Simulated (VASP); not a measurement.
# BaSr in VASP: a series of runs, part 2 of 2

VASP 6.6.1. Earlier steps stand in the parts before.

## Step 4: Single point, PBEsol

This run uses another cell than the first one.

Contents of INCAR:

```
SYSTEM = BaSr
PREC = Accurate
ENCUT = 520
EDIFF = 1E-7
ISMEAR = 1
SIGMA = 0.1
LREAL = .FALSE.
LASPH = .TRUE.
NELM = 80
ALGO = Normal
ISIF = 2
LWAVE = .FALSE.
LCHARG = .FALSE.
LDIPOL = .TRUE.
IDIPOL = 3
DIPOL = 0.5 0.5 0.500
GGA = PS
NBANDS = 28
```

Contents of KPOINTS:

```
Automatic mesh
0
G
  4 3 1
  0 0 0
```

Contents of POSCAR:

```
BaSr
1.0
    4.2783540000      0.0000000000      0.0000000000
    0.0000000000      6.9208260000      0.0000000000
    0.0000000000      0.0000000000     22.0963522855
Ba Sr
2 2
Direct
    0.0000000000      0.0000000000      0.3620507085
    0.6876068858      0.0000000000      0.5459830972
    0.3438034429      0.5000000000      0.4540169028
    0.0314103287      0.5000000000      0.6379492915
```

Potentials or basis: VASP PAW PBE potentials, release 64 (Ba_sv, Sr_sv).

Started as:

```console
$ cat potpaw_PBE.64/Ba_sv/POTCAR potpaw_PBE.64/Sr_sv/POTCAR > POTCAR
$ mpirun -np 1 vasp_std > vasp.out
```

OUTCAR:

```text
SYSTEM = BaSr
   PREC = Accurate
   ENCUT = 520
   EDIFF = 1E-7
   ISMEAR = 1
   LREAL = .FALSE.
   LASPH = .TRUE.
   NELM = 80
   ISIF = 2
   GGA = PS

 ion  position               nearest neighbor table
   1  0.000  0.000  0.362-   3 4.27   3 4.27   2 4.28   3 4.90   3 4.90
   2  0.688  0.000  0.546-   4 4.27   4 4.27   3 4.27   3 4.27   1 4.28   4 4.90   4 4.90   3 4.90
                             3 4.90
   3  0.344  0.500  0.454-   1 4.27   1 4.27   2 4.27   2 4.27   4 4.28   1 4.90   1 4.90   2 4.90
                             2 4.90   4 5.02
   4  0.031  0.500  0.638-   2 4.27   2 4.27   3 4.28   2 4.90   2 4.90   3 5.02

  LATTYP: Found a simple orthorhombic cell.
 ALAT       =     4.2783540000
 B/A-ratio  =     1.6176375307
 C/A-ratio  =     5.1646853639

  Lattice vectors:

 A1 = (   4.2783540000,   0.0000000000,   0.0000000000)
 A2 = (   0.0000000000,   6.9208260000,   0.0000000000)
 A3 = (   0.0000000000,   0.0000000000,  22.0963522855)

Analysis of symmetry for initial positions (statically):
=====================================================================
[... 166 lines left out ...]
 fundamental gap:      0.0681018289
 Fermi energy:        -0.8806943341

 k-point     1 :       0.0000    0.0000    0.0000
  band No.  band energies     occupation
      1     -38.2285      2.00000
      2     -37.6083      2.00000
      3     -30.3851      2.00000
      4     -29.8633      2.00000
      5     -20.2339      2.00000
      6     -20.2102      2.00000
[... 175 lines left out ...]
     27       0.2436     -0.00000
     28       0.4140     -0.00000

------------------------ aborting loop because EDIFF is reached ----------------------------------------

 vacuum level on the upper side and lower side of the slab       (xc-potential included)        -0.150        -0.271

  FORCE on cell =-STRESS in cart. coord.  units (eV):
  Direction    XX          YY          ZZ          XY          YZ          ZX
  --------------------------------------------------------------------------------------
  -------------------------------------------------------------------------------------
  Total       -0.8400926     -2.1531089     -1.3073755      0.0000000      0.0000000      0.3334529
  in kB       -2.0572283     -5.2725579     -3.2015162      0.0000000      0.0000000      0.8165632
  external PRESSURE =      -3.5104341 kB  Pullay stress =       0.0000000 kB

 VOLUME and BASIS-vectors are now :
 -----------------------------------------------------------------------------
  energy-cutoff  :      520.00
  volume of cell :      654.27
      direct lattice vectors                 reciprocal lattice vectors
     4.278354000  0.000000000  0.000000000     0.233734749  0.000000000  0.000000000
     0.000000000  6.920826000  0.000000000     0.000000000  0.144491423  0.000000000
     0.000000000  0.000000000 22.096352286     0.000000000  0.000000000  0.045256339

 POSITION                                       TOTAL-FORCE (eV/Angst)
 -----------------------------------------------------------------------------------
      0.00000      0.00000      8.00000        -0.076285      0.000000      0.104004
      2.94183      0.00000     12.06423        -0.162586      0.000000     -0.088979
      1.47091      3.46041     10.03212         0.113648      0.000000      0.208927
      0.13438      3.46041     14.09635         0.125223      0.000000     -0.223951
 -----------------------------------------------------------------------------------
    total drift:                                0.000012      0.000000      0.000005

  FREE ENERGIE OF THE ION-ELECTRON SYSTEM (eV)
  ---------------------------------------------------
  free  energy   TOTEN  =        -6.2863593983 eV

  energy  without entropy=       -6.2947761825  energy(sigma->0) =       -6.28916499

 vacuum level on the upper side and lower side of the slab         1.433         1.301
```

OSZICAR:

```text
N       E                     dE             d eps       ncg     rms          rms(c)
DAV:   1     0.339182726467E+03    0.33918E+03   -0.15117E+04   384   0.101E+03
DAV:   2     0.391724554837E+02   -0.30001E+03   -0.29568E+03   488   0.236E+02
DAV:   3    -0.565407131824E+01   -0.44827E+02   -0.44566E+02   520   0.788E+01
[... 20 lines left out ...]
DAV:  24    -0.628635789333E+01   -0.29407E-05   -0.69547E-07   316   0.192E-03    0.122E-03
DAV:  25    -0.628635865545E+01   -0.76212E-06   -0.92284E-08   288   0.828E-04    0.707E-04
DAV:  26    -0.628635915500E+01   -0.49955E-06   -0.68353E-08   284   0.548E-04    0.375E-04
DAV:  27    -0.628635934409E+01   -0.18909E-06   -0.38083E-08   268   0.362E-04    0.218E-04
DAV:  28    -0.628635939826E+01   -0.54168E-07   -0.12174E-08   248   0.265E-04
   1 F= -.62863594E+01 E0= -.62891650E+01  d E =0.841678E-02
```

Wall time 4.5 min (1 thread of Intel Xeon Platinum 8375C at 2.90GHz (Ice Lake), shared host); peak memory 0.64 GiB.

Results:

- Free energy: -6.2864 eV
- Largest force: 0.257 eV/Å
- Band gap on the k mesh: zero (bands 20 and 21 overlap by 0.11 eV)

Forces on the atoms (eV/Å):
```
Ba  -0.076  0.000  0.104
Ba  -0.163  0.000 -0.089
Sr   0.114  0.000  0.209
Sr   0.125  0.000 -0.224
```

Caveat: the k points lie up to 0.37 Å⁻¹ apart; the PAW data sets were made with another functional, which shifts forces and pressure a little; spin-orbit coupling is left out, which moves the levels of the heavy elements.

## Step 5: Overview

```tsv
cell	gap on the mesh (eV)	largest force (eV/Å)
a = 4.278, b = 6.921, c = 16.096 Å, 4 atoms	none	0.25
a = 4.278, b = 6.921, c = 19.096 Å, 4 atoms	none	0.26
a = 4.278, b = 6.921, c = 22.096 Å, 4 atoms	none	0.26
```

Alike in all rows: task single point; level PBEsol; potentials or basis VASP PAW PBE potentials, release 64 (Ba_sv, Sr_sv); no spin polarisation; k mesh 4 × 3 × 1; cutoff (eV) 520; smearing methfessel-paxton 0.1 eV.

Caveats: all runs use coarse meshes; the PAW data sets were made with another functional, which shifts forces and pressure a little; spin-orbit coupling is left out, which moves the levels of the heavy elements.

Absolute energies hang on the potentials; compare differences alone.

The gap in the log of VASP goes by the Fermi energy; the results here count the filled bands.